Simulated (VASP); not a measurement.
BN, 4 atoms in the cell. The structure is hexagonal, space group P6_3/mmc (No. 194). The conventional cell has a = 2.488 Å, b = 2.488 Å, c = 6.893 Å, α = 90.00°, β = 90.00°, γ = 120.00°. Within 1.9 Å of B (site symmetry -6m2) lie 3 N at 1.44 Å. Within 1.9 Å of N (site symmetry -6m2) lie 3 B at 1.44 Å.  This cell differs from its parent crystal: in-plane strain -0.005, then relaxed in part.

| Property | Result |
| --- | --- |
| Program | VASP 6.6.1 |
| Task | single point |
| Functional | r2SCAN |
| Potentials or basis | VASP PAW PBE potentials, release 64 (B, N) |
| Cutoff | 660 eV |
| k mesh | 10 × 10 × 4 |
| Occupations | gaussian, width 0.01 eV |
| Spin | no spin polarisation |
| Dipole correction | no |
| Further INCAR settings | ALGO = Normal; EDIFF = 1e-06; NBANDS = 16 |

Potentials or basis: VASP PAW PBE potentials, release 64 (B, N).

Launch:

```sh
$ cat potpaw_PBE.64/B/POTCAR potpaw_PBE.64/N/POTCAR > POTCAR
$ cp INCAR.step1 INCAR
$ mpirun -np 1 vasp_std > vasp.out
$ cp INCAR.step2 INCAR
$ mpirun -np 1 vasp_std > vasp.out
```

Hardware: 1 thread of Intel Xeon 8481C, with other jobs on the host.

Question: How long does it take, and how much memory?

Answer: Run time: 120 s on 1 thread of Intel Xeon 8481C (shared host), peak memory 0.19 GiB. Counts: k points 42.
